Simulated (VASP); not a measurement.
# PtSe2 (1T sheet) in VASP: further runs

Runs on PtSe2 (1T sheet). Level: PBE. Tasks: single point.

Everything below comes from runs of VASP 6.6.1. Logs are shortened: lines on timing, memory, paths and dates and some standing lists are left out, and cuts for length are marked.

### Step 1. The cell of the first run

The cell holds a slab with vacuum, 3 atoms: a = 3.357 Å, b = 3.357 Å, c = 18.000 Å, α = 90.00°, β = 90.00°, γ = 120.00°.

### Step 2. Single point, PBE

The input, INCAR:

```
PREC = Accurate
ENCUT = 400
EDIFF = 1E-6
ISMEAR = 0
SIGMA = 0.1
LREAL = F
LASPH = T
NELM = 120
ALGO = Normal
ISIF = 2
LWAVE = F
LCHARG = F
LDIPOL = T
IDIPOL = 3
DIPOL = 0.5 0.5 0.500
GGA = PE
NBANDS = 18
GGA_COMPAT = F
NELMDL = -8
```

The input, KPOINTS:

```
regular mesh
0
Gamma
  6 6 1
```

The input, POSCAR:

```
PtSe2
1.0
    3.3569280000      0.0000000000      0.0000000000
   -1.6784640000      2.9071850000      0.0000000000
    0.0000000000      0.0000000000     18.0000000000
Pt Se
1 2
Direct
    0.3333333300      0.6666666700      0.5000000000
    0.6666666700      0.3333333300      0.5768172200
    0.0000000000      0.0000000000      0.4231827800
```

Potentials or basis: VASP PAW PBE potentials, release 64 (Pt, Se).

Launch:

```
$ cat potpaw_PBE.64/Pt/POTCAR potpaw_PBE.64/Se/POTCAR > POTCAR
$ mpirun -np 1 vasp_std > vasp.out
```

OUTCAR:

```text
PREC = Accurate
   ENCUT = 400
   EDIFF = 1E-6
   ISMEAR = 0
   LREAL = F
   LASPH = T
   NELM = 120
   ISIF = 2
   GGA = PE
   NELMDL = -8

 ion  position               nearest neighbor table
   1  0.333  0.667  0.500-   3 2.38   2 2.38   3 2.38   2 2.38   2 2.38   3 2.38
   2  0.667  0.333  0.577-   1 2.38   1 2.38   1 2.38
   3  0.000  0.000  0.423-   1 2.38   1 2.38   1 2.38

  LATTYP: Found a hexagonal cell.
 ALAT       =     3.3569280000
 C/A-ratio  =     5.3620452986

  Lattice vectors:

 A1 = (   3.3569280000,   0.0000000000,   0.0000000000)
 A2 = (  -1.6784640000,   2.9071850000,   0.0000000000)
 A3 = (   0.0000000000,   0.0000000000,  18.0000000000)

Analysis of symmetry for initial positions (statically):
=====================================================================
 Subroutine PRICEL returns:
 Original cell was already a primitive cell.

 Routine SETGRP: Setting up the symmetry group for a
 hexagonal supercell.

 Subroutine GETGRP returns: Found 12 space group operations
 (whereof  6 operations were pure point group operations)
 out of a pool of 24 trial point group operations.

The static configuration has the point symmetry C_3v.
 The point group associated with its full space group is D_3d.

Analysis of symmetry for dynamics (positions and initial velocities):
=====================================================================
 Subroutine PRICEL returns:
 Original cell was already a primitive cell.

 Routine SETGRP: Setting up the symmetry group for a
 hexagonal supercell.

 Subroutine GETGRP returns: Found 12 space group operations
 (whereof  6 operations were pure point group operations)
 out of a pool of 24 trial point group operations.

The dynamic configuration has the point symmetry C_3v.
 The point group associated with its full space group is D_3d.

 Subroutine INISYM returns: Found 12 space group operations
 (whereof  6 operations are pure point group operations),
 and found     1 'primitive' translations

----------------------------------------------------------------------------------------

                                     Primitive cell

  volume of cell :     175.6658

  direct lattice vectors                    reciprocal lattice vectors
     3.356928000  0.000000000  0.000000000     0.297891405  0.171987679  0.000000000
    -1.678464000  2.907185000  0.000000000     0.000000000  0.343975358  0.000000000
     0.000000000  0.000000000 18.000000000     0.000000000  0.000000000  0.055555556

  length of vectors
     3.356928000  3.356928064 18.000000000     0.343975364  0.343975358  0.055555556

  position of ions in fractional coordinates (direct lattice)
     0.333333330  0.666666670  0.500000000
     0.666666670  0.333333330  0.576817220
     0.000000000  0.000000000  0.423182780

  ion indices of the primitive-cell ions
   primitive index   ion index
                 1           1
                 2           2
                 3           3

----------------------------------------------------------------------------------------

 KPOINTS: regular mesh

Automatic generation of k-mesh.
 Grid dimensions read from file:
 generate k-points for:    6    6    1

 Generating k-lattice:

  Cartesian coordinates                     Fractional coordinates (reciprocal lattice)
     0.049648568  0.028664613  0.000000000     0.166666667  0.000000000  0.000000000
     0.000000000  0.057329226  0.000000000     0.000000000  0.166666667  0.000000000
     0.000000000  0.000000000  0.055555556     0.000000000  0.000000000  1.000000000

  Length of vectors
     0.057329227  0.057329226  0.055555556

  Shift w.r.t. Gamma in fractional coordinates (k-lattice)
     0.000000000  0.000000000  0.000000000

 Subroutine IBZKPT returns following result:
 ===========================================

 Found      7 irreducible k-points:

 Following reciprocal coordinates:
            Coordinates               Weight
  0.000000  0.000000  0.000000      1.000000
  0.166667  0.000000  0.000000      6.000000
  0.333333  0.000000  0.000000      6.000000
  0.500000  0.000000  0.000000      3.000000
  0.166667  0.166667  0.000000      6.000000
  0.333333  0.166667  0.000000     12.000000
  0.333333  0.333333  0.000000      2.000000
   k-points           NKPTS =      7   k-points in BZ     NKDIM =      7   number of bands    NBANDS=     18
   number of dos      NEDOS =    301   number of ions     NIONS =      3
   total plane-waves  NPLWV =  69120
   dimension x,y,z NGX =    24 NGY =   24 NGZ =  120
   dimension x,y,z NGXF=    48 NGYF=   48 NGZF=  240
   ions per type =               1   2
   NGX,Y,Z   is equivalent  to a cutoff of  11.89, 11.89, 11.08 a.u.
   NGXF,Y,Z  is equivalent  to a cutoff of  23.77, 23.77, 22.17 a.u.
 SYSTEM =  unknown system
   PREC   = accura    normal or accurate (medium, high low for compatibility)
   ISTART =      0    job   : 0-new  1-cont  2-samecut
   ICHARG =      2    charge: 1-file 2-atom 10-const
   ISPIN  =      1    spin polarized calculation?
   LNONCOLLINEAR =      F non collinear calculations
   LSORBIT =      F    spin-orbit coupling
   LASPH  =      T    aspherical Exc in radial PAW
   ENCUT  =  400.0 eV  29.40 Ry    5.42 a.u.   5.47  5.47 29.35*2*pi/ulx,y,z
   NELM   =    120;   NELMIN=  2; NELMDL= -8     # of ELM steps
   EDIFF  = 0.1E-05   stopping-criterion for ELM
   LREAL  =      F    real-space projection
   EDIFFG = 0.1E-04   stopping-criterion for IOM
   NSW    =      0    number of steps for IOM
   IBRION =     -1    ionic relax: 0-MD 1-quasi-New 2-CG
   NFREE  =      0    steps in history (QN), initial steepest desc. (CG)
   ISIF   =      2    stress and relaxation
   ISYM   =      2    0-nonsym 1-usesym 2-fastsym
   POTIM  = 0.5000    time-step for ionic-motion
   TEBEG  =    0.0;   TEEND  =   0.0 temperature during run
   PSTRESS=    0.0 pullay stress
   NELECT =      22.0000    total number of electrons
   NUPDOWN=      -1.0000    fix difference up-down
   EMIN   =  10.00;   EMAX   =-10.00  energy-range for DOS
   EFERMI =   0.00;   METHOD = LEGACY
   ISMEAR =     0;   SIGMA  =   0.10  broadening in eV -4-tet -1-fermi 0-gaus
   EFERMI_NEDOS =   21; number of points for ismear=-14 and -15
   IALGO  =     38    algorithm
   IMIX   =      4    mixing-type and parameters
     AMIX     =   0.40;   BMIX     =  1.00
     AMIX_MAG =   1.60;   BMIX_MAG =  1.00
  volume/ion in A,a.u.               =      58.56       395.15
  Fermi-wavevector in a.u.,A,eV,Ry     =   0.819068  1.547814  9.127774  0.670872
  Thomas-Fermi vector in A             =   1.929807
   LORBIT       =      0    0 simple, 1 ext, 2 COOP (PROOUT), +10 PAW based schemes
   GGA     = PE    functional components
   LHFCALC =     F    Hartree Fock is set to
   AEXX    =    0.0000 exact exchange contribution
   IVDW    =     0    specifies the selected vdW correction
   LEPSILON=     F    determine dielectric tensor
   LRPA    =     F    only Hartree local field effects (RPA)
 non-spin polarized calculation
 Gauss-broadening in eV      SIGMA  =   0.10
  energy-cutoff  :      400.00
  volume of cell :      175.67
 maximum number of plane-waves:      3263
 NGX is ok and might be reduce to    24
   NGX = 11   NGY = 11   NGZ = 59

 dipolmoment           0.000000      0.000000      0.000000 electrons x Angstroem

 number of electron      22.0000004 magnetization

 dipolmoment           0.000000      0.000000     -0.000000 electrons x Angstroem

 Free energy of the ion-electron system (eV)
  ---------------------------------------------------
  ext. energy  EPLUGINS =         0.00000000
  ---------------------------------------------------
  free energy    TOTEN  =       -13.04899310 eV

  energy without entropy =      -13.04899310  energy(sigma->0) =      -13.04899310

 E-fermi :  -0.6066     XC(G=0):  -4.1461

 val. band max:       -1.0763738496   @ k =   0.0000   0.0000   0.0000
 cond. band min:       0.1050401195   @ k =   0.1667   0.1667   0.0000
 fundamental gap:      1.1814139691
 Fermi energy:        -0.6066150866

 k-point     1 :       0.0000    0.0000    0.0000
  band No.  band energies     occupation
      1     -17.0678      2.00000
      2     -14.9598      2.00000
      3      -8.3399      2.00000
      4      -7.5525      2.00000
      5      -7.5525      2.00000
      6      -5.2987      2.00000
[... 10 lines left out ...]
     17       4.4628      0.00000
     18       5.9221      0.00000

 k-point     2 :       0.1667    0.0000    0.0000
  band No.  band energies     occupation
      1     -16.6365      2.00000
      2     -14.9079      2.00000
      3      -7.9555      2.00000
      4      -7.7440      2.00000
      5      -7.3612      2.00000
      6      -5.8871      2.00000
[... 10 lines left out ...]
     17       5.6197      0.00000
     18       6.1027      0.00000

 k-point     3 :       0.3333    0.0000    0.0000
  band No.  band energies     occupation
      1     -15.5915      2.00000
      2     -14.7690      2.00000
      3      -8.2455      2.00000
      4      -7.3865      2.00000
      5      -7.2362      2.00000
      6      -6.7596      2.00000
[... 10 lines left out ...]
     17       5.5909      0.00000
     18       6.2924      0.00000

 k-point     4 :       0.5000    0.0000    0.0000
  band No.  band energies     occupation
      1     -15.0919      2.00000
      2     -14.4426      2.00000
      3      -9.2885      2.00000
      4      -7.3107      2.00000
      5      -6.9216      2.00000
      6      -6.6027      2.00000
[... 10 lines left out ...]
     17       6.9130      0.00000
     18       7.3674      0.00000

 k-point     5 :       0.1667    0.1667    0.0000
  band No.  band energies     occupation
      1     -15.8734      2.00000
      2     -14.8293      2.00000
      3      -7.8771      2.00000
      4      -7.5275      2.00000
      5      -7.1814      2.00000
      6      -6.2152      2.00000
[... 10 lines left out ...]
     17       6.0510      0.00000
     18       6.6819      0.00000

 k-point     6 :       0.3333    0.1667    0.0000
  band No.  band energies     occupation
      1     -14.9762      2.00000
      2     -14.6216      2.00000
      3      -8.6516      2.00000
      4      -7.7150      2.00000
      5      -6.8773      2.00000
      6      -6.2623      2.00000
[... 10 lines left out ...]
     17       6.9207      0.00000
     18       7.5261      0.00000

 k-point     7 :       0.3333    0.3333    0.0000
  band No.  band energies     occupation
      1     -14.5897      2.00000
      2     -14.5897      2.00000
      3      -7.9904      2.00000
      4      -7.8812      2.00000
      5      -7.8812      2.00000
      6      -5.8481      2.00000
[... 10 lines left out ...]
     17       7.4313      0.00000
     18       8.6750      0.00000

------------------------ aborting loop because EDIFF is reached ----------------------------------------

 vacuum level on the upper side and lower side of the slab       (xc-potential included)        -0.204        -0.204

  FORCE on cell =-STRESS in cart. coord.  units (eV):
  Direction    XX          YY          ZZ          XY          YZ          ZX
  --------------------------------------------------------------------------------------
  -------------------------------------------------------------------------------------
  Total       13.5752036     13.5752043      7.3649081      0.0000000     -0.0000000     -0.0000000
  in kB      123.8139943    123.8140006     67.1723766      0.0000000     -0.0000000     -0.0000000
  external PRESSURE =     104.9334572 kB  Pullay stress =       0.0000000 kB

 VOLUME and BASIS-vectors are now :
 -----------------------------------------------------------------------------
  energy-cutoff  :      400.00
  volume of cell :      175.67
      direct lattice vectors                 reciprocal lattice vectors
     3.356928000  0.000000000  0.000000000     0.297891405  0.171987679  0.000000000
    -1.678464000  2.907185000  0.000000000     0.000000000  0.343975358  0.000000000
     0.000000000  0.000000000 18.000000000     0.000000000  0.000000000  0.055555556

 POSITION                                       TOTAL-FORCE (eV/Angst)
 -----------------------------------------------------------------------------------
     -0.00000      1.93812      9.00000        -0.000000     -0.000000      0.000000
      1.67846      0.96906     10.38271         0.000000     -0.000000      2.673609
      0.00000      0.00000      7.61729        -0.000000      0.000000     -2.673609
 -----------------------------------------------------------------------------------
    total drift:                               -0.000001      0.000001      0.000003

  FREE ENERGIE OF THE ION-ELECTRON SYSTEM (eV)
  ---------------------------------------------------
  free  energy   TOTEN  =       -13.0489930972 eV

  energy  without entropy=      -13.0489930972  energy(sigma->0) =      -13.04899310

 vacuum level on the upper side and lower side of the slab         3.728         3.728
```

Wall time 34 s (1 thread of AMD EPYC 9R45 (Zen 5), shared host); peak memory 0.21 GiB.

What came out:

| Item | Value |
| --- | --- |
| Free energy | -13.0490 eV |
| Largest force | 2.674 eV/Å |
| Band gap on the k mesh | 1.18 eV, indirect (least direct gap 1.50 eV) |

Forces on the atoms (eV/Å):
```
Pt   0.000  0.000  0.000
Se   0.000  0.000  2.674
Se   0.000  0.000 -2.674
```

Caveat: spin-orbit coupling is left out, which moves the levels of the heavy elements.

### Step 3. Single point, PBE

This run uses another cell than the first one, of 119.09 Å³/atom, 2.034 times its volume.

The input, INCAR:

```
PREC     = Accurate       # precision mode
ENCUT    = 400            # plane-wave cutoff, eV
EDIFF    = 1E-6           # SCF threshold, eV
ISMEAR   = 0              # smearing method
SIGMA    = 0.1            # smearing width, eV
LREAL    = F              # projectors in reciprocal space
LASPH    = T              # aspherical terms in the spheres
NELM     = 120            # most SCF steps
ALGO     = Normal         # electronic algorithm
ISIF     = 2              # what is computed and relaxed
LWAVE    = F              # write WAVECAR
LCHARG   = T              # write CHGCAR
LDIPOL   = T            
IDIPOL   = 3            
DIPOL    = 0.5 0.5 0.307
GGA      = PE             # functional
LELF     = T              # ELF
LVHAR    = T            
LVACPOTAV= T            
NBANDS   = 18             # bands
GGA_COMPAT= F            
NELMDL   = -8
```

KPOINTS is that of step 2.

The input, POSCAR:

```
PtSe2
1.0
    3.7503612543      0.0000000000      0.0000000000
   -1.8751806271      3.2479081196      0.0000000000
    0.0000000000      0.0000000000     29.3308398400
Pt Se
1 2
Direct
    0.3333333333      0.6666666667      0.3068442653
    0.6666666667      0.3333333333      0.3513626055
    0.0000000000      0.0000000000      0.2623259250
```

Potentials or basis: VASP PAW PBE potentials, release 64 (Pt, Se).

Launch:

```
$ cat potpaw_PBE.64/Pt/POTCAR potpaw_PBE.64/Se/POTCAR > POTCAR
$ mpirun -np 1 vasp_std > vasp.out
```

Run time: 59 s. Hardware: 1 thread of AMD EPYC 9R45 (Zen 5), shared host; peak memory 0.28 GiB.

The run converged. Its results:

- Free energy: -14.2953 eV
- Band gap on the k mesh: 1.66 eV, indirect (least direct gap 1.74 eV)

Levels at points of the mesh, in eV from the valence-band top:
| k point | band 8 | band 9 | band 10 | band 11 | band 12 | band 13 | band 14 | band 15 |
| --- | --- | --- | --- | --- | --- | --- | --- | --- |
| (0.00, 0.00, 0.00) | -1.17 | -0.54 | 0.00 | 0.00 | 2.95 | 2.95 | 4.53 | 5.28 |
| (0.50, 0.00, 0.00) | -2.23 | -1.90 | -1.79 | -1.32 | 2.38 | 2.72 | 4.72 | 6.23 |

Caveat: spin-orbit coupling is left out, which moves the levels of the heavy elements.
